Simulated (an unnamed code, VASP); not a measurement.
H2Os3: VASP beside the unnamed code

INCAR

```
  PREC = Accurate
  ENCUT = 600
  EDIFF = 1E-6
  ISMEAR = 0
  SIGMA = 0.1
  LREAL = F
  LASPH = T
  NELM = 100
  ALGO = Normal
  ISIF = 3
  LWAVE = F
  LCHARG = F
  GGA = PE
  IBRION = 2
  NSW = 90
  EDIFFG = -0.04
```

File KPOINTS:

```
regular mesh
0
Gamma
  6 6 4
```

POSCAR

```
H2Os3
1.0
    3.2738284600      0.0000000000      0.0000000000
   -1.6369142300      2.8352186100      0.0000000000
    0.0000000000      0.0000000000      6.7425664800
H Os
2 3
Direct
    0.6666666700      0.3333333300      0.1328401700
    0.6666666700      0.3333333300      0.8671598300
    0.0000000000      0.0000000000      0.3472138900
    0.0000000000      0.0000000000      0.6527861100
    0.3333333300      0.6666666700      0.0000000000
```

Input for the unnamed code:

```yaml
crystal:
  lattice:
    - [3.27382846, 0.0, 0.0]
    - [-1.63691423, 2.83521861, 0.0]
    - [0.0, 0.0, 6.74256648]
  atoms:
    - { symbol: H, position: [0.66666667, 0.33333333, 0.13284017] }
    - { symbol: H, position: [0.66666667, 0.33333333, 0.86715983] }
    - { symbol: Os, position: [0.0, 0.0, 0.34721389] }
    - { symbol: Os, position: [0.0, 0.0, 0.65278611] }
    - { symbol: Os, position: [0.33333333, 0.66666667, 0.0] }
basis:
  ecutwfc: 420
kpoints:
  mp_grid: { grid: [6, 6, 4] }
hamiltonian:
  xc: pbe
scf:
  occupations: { method: gaussian, width: 0.1 }
  lower_state_search: "off"
output:
  forces: true
  stress: true
  eigenvalues: true
relax:
  adjacent_minimum: "off"
  f_tol: 0.04
  max_steps: 70
  cell: { stress_tol: 0.4 }
```

Alike in both runs: task relaxation of cell and atoms; functional PBE; k mesh 6 × 6 × 4; occupations gaussian, width 0.1 eV; no spin polarisation.

```csv
,VASP,unnamed code
version,VASP 6.6.1,unnamed code
potentials or method,"VASP PAW PBE potentials, release 64 (H, Os), cutoff 600 eV","scalar-relativistic, plane waves, PAW"
valence electrons in the cell,26,50
```

VASP gave:

* gap on the k mesh at the Fermi level, each at its own relaxed structure (eV): none
* relaxed volume (Å³/atom): 9.93
* relaxed cell length with the largest relative difference (Å): 6.981

Which values does the unnamed code return?

gap on the k mesh at the Fermi level, each at its own relaxed structure (eV): none; relaxed volume (Å³/atom): 9.93; relaxed cell length with the largest relative difference (Å): 6.971.

A gap of «none» marks a metal or a gap that the smearing closes. VASP's potentials hold 26 valence electrons a cell and the unnamed code's 50, so a difference there can come from the potentials and not from the codes.

The k mesh is coarse, so the values compare programs but aren't converged. Neither program's run includes spin-orbit coupling. Noted on VASP's run: the volume moved by over 15 %.

Run times:

|  | VASP | unnamed code |
| --- | --- | --- |
| wall time | not given | 17 s |
| run on | 1 core | 1 thread |
| processor | Intel Xeon 6975P-C (Granite Rapids) | Intel Xeon Platinum 8559C (Emerald Rapids) |
| launch command | `mpirun -np 1 vasp_std > vasp.out` | `dft run input.yaml --threads 1 --pin off --max-ram 2560MiB --backend cpu --events-out ev --progress --plain --runs-dir out` |

Each run was timed once on a host shared with other jobs, which can slow it. The unnamed code's time covers its whole relaxation, of 10 steps. The unnamed code was a development build.
